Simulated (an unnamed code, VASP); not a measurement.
**CsSnI3 in VASP and in the unnamed code**

Contents of INCAR:

```
PREC     = Accurate       # precision mode
ENCUT    = 520            # plane-wave cutoff, eV
EDIFF    = 1E-7           # SCF threshold, eV
ISMEAR   = 0              # smearing method
SIGMA    = 0.03           # smearing width, eV
LREAL    = F              # projectors in reciprocal space
LASPH    = T              # aspherical terms in the spheres
NELM     = 80             # most SCF steps
ALGO     = Normal         # electronic algorithm
ISIF     = 2              # what is computed and relaxed
LWAVE    = F              # write WAVECAR
LCHARG   = F              # write CHGCAR
GGA      = PS             # functional
NBANDS   = 30             # bands
```

Contents of KPOINTS:

```
Automatic mesh
0
Gamma
  6 6 6
```

The input POSCAR:

```
CsSnI3
1.0
    6.2057000000      0.0000000000      0.0000000000
    0.0000000000      6.2057000000      0.0000000000
    0.0000000000      0.0000000000      6.2057000000
Cs Sn I
1 1 3
Direct
   -0.0227889450     -0.0227889450      0.0000000000
    0.5000000000      0.5000000000      0.5000000000
    0.0000000000      0.5000000000      0.5000000000
    0.5000000000      0.0000000000      0.5000000000
    0.5000000000      0.5000000000      0.0000000000
```

Input for the unnamed code:

```yaml
crystal:
  lattice:
    - [6.2057, 0.0, 0.0]
    - [0.0, 6.2057, 0.0]
    - [0.0, 0.0, 6.2057]
  atoms:
    - { symbol: Cs, position: [-0.022788945, -0.022788945, 0.0] }
    - { symbol: Sn, position: [0.5, 0.5, 0.5] }
    - { symbol: I, position: [0.0, 0.5, 0.5] }
    - { symbol: I, position: [0.5, 0.0, 0.5] }
    - { symbol: I, position: [0.5, 0.5, 0.0] }
basis:
  ecutwfc: 420
kpoints:
  mp_grid: { grid: [6, 6, 6] }
hamiltonian:
  xc: pbesol
scf:
  occupations: { method: gaussian, width: 0.03 }
output:
  forces: true
  stress: true
  eigenvalues: true
  write_density: true
  write_potential: true
  elf: true
  volumetric_format: npy
```

Alike in both runs: task single point; functional PBEsol; k mesh 6 × 6 × 6; occupations gaussian, width 0.03 eV; no spin polarisation.

|  | VASP | unnamed code |
| --- | --- | --- |
| version | VASP 6.6.1 | unnamed code |
| potentials or method | VASP PAW PBE potentials, release 64 (Cs_sv, Sn_d, I) | scalar-relativistic, plane waves, PAW |
| plane-wave cutoff (eV) | 520 | 420 |
| valence electrons in the cell | 44 | 74 |

|  | VASP | unnamed code | unnamed code less VASP |
| --- | --- | --- | --- |
| gap on the k mesh at the Fermi level (eV) | 0.26 | 0.27 | +0.009 |
| least direct gap on the mesh (eV) | 0.26 | 0.27 | +0.009 |
| pressure (GPa) | -0.5 | -0.5 | -0.01 |
| rms of the force components (eV/Å) | 0.006 | 0.006 | +0.0003 |

VASP's potentials were made for PBE, not for PBEsol. Atom by atom the forces differ by 0.000 eV/Å (rms over components). The functional is the same, so the differences come from potentials, cutoffs and numerics. VASP's potentials hold 44 valence electrons a cell and the unnamed code's 74, so a difference there can come from the potentials and not from the codes.

Neither program's run includes spin-orbit coupling.

Run times:

|  | VASP | unnamed code |
| --- | --- | --- |
| wall time | not given | 71 s |
| run on | 1 core | 1 thread |
| processor | Intel Xeon 8259CL | Arm Neoverse V2 |
| launch command | `mpirun -np 1 vasp_std > vasp.out` | `dft run input.yaml --threads 1 --pin off --max-ram 2560MiB --backend cpu --events-out ev --progress --plain --runs-dir out` |

Each run was timed once on a shared host, so it is rough. A run may also have computed things that aren't shown. The unnamed code was a development build. These times show the scale of the cost.
